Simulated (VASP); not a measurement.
## Al: elastic constants with PBE+D3(BJ)

Crystal: Al.

```
Al
1.0
     0.00000    1.94649    1.94649
     1.94649    0.00000    1.94649
     1.94649    1.94649    0.00000
Al
1
Direct
  0.00000 0.00000 0.00000
```

* Program: VASP 6.6.1
* Task: elastic constants
* Functional: PBE
* Dispersion: D3(BJ)
* Potentials or basis: VASP PAW PBE potentials, release 64 (Al)
* Cutoff: 600 eV
* k mesh: 20 × 20 × 20
* Occupations: fermi-dirac, width 0.15 eV
* Spin: no spin polarisation
* Dipole correction: no
* Ions in elastic constants: relaxed
* Further INCAR settings: ALGO = Normal; EDIFF = 1e-08; NBANDS = 8; IBRION = 6; POTIM = 0.015; NSW = 1; ISIF = 3

```
Elastic constants C11, C12, C44 : 168, 91, 62 GPa
Voigt bulk modulus              : 117 GPa
Dispersion energy per atom      : -0.378 eV
```

Elastic tensor in Voigt notation (GPa, in the Cartesian axes of the cell as first typed):
```
168  91  91   0   0   0
 91 168  91   0   0   0
 91  91 168   0   0   0
  0   0   0  62   0   0
  0   0   0   0  62   0
  0   0   0   0   0  62
```

Clamped-ion elastic tensor (GPa):
```
168  91  91   0   0   0
 91 168  91   0   0   0
 91  91 168   0   0   0
  0   0   0  62   0   0
  0   0   0   0  62   0
  0   0   0   0   0  62
```

Wall time 11 min on 1 thread of Intel(R) Xeon(R) Platinum 8488C (Sapphire Rapids), on a shared host, peak memory 0.56 GiB.

Pressure term: the cell is under a pressure of 7.0 GPa, the mean of the first three numbers on the first "in kB" line of OUTCAR. With IBRION = 6, VASP's tables follow a convention in which the nine constants of the upper-left block (C11, C12, …, C33) lack the cell's pressure, while stability, moduli and sound speeds follow from the slopes of stress against strain, which include it. So 7.0 GPa was added to those nine, and the others, such as C44, are unchanged. That makes C11 168 GPa in place of 161, and the Voigt bulk modulus 117 GPa in place of 110.

Caveat: the cell is under stress, which shifts elastic constants.
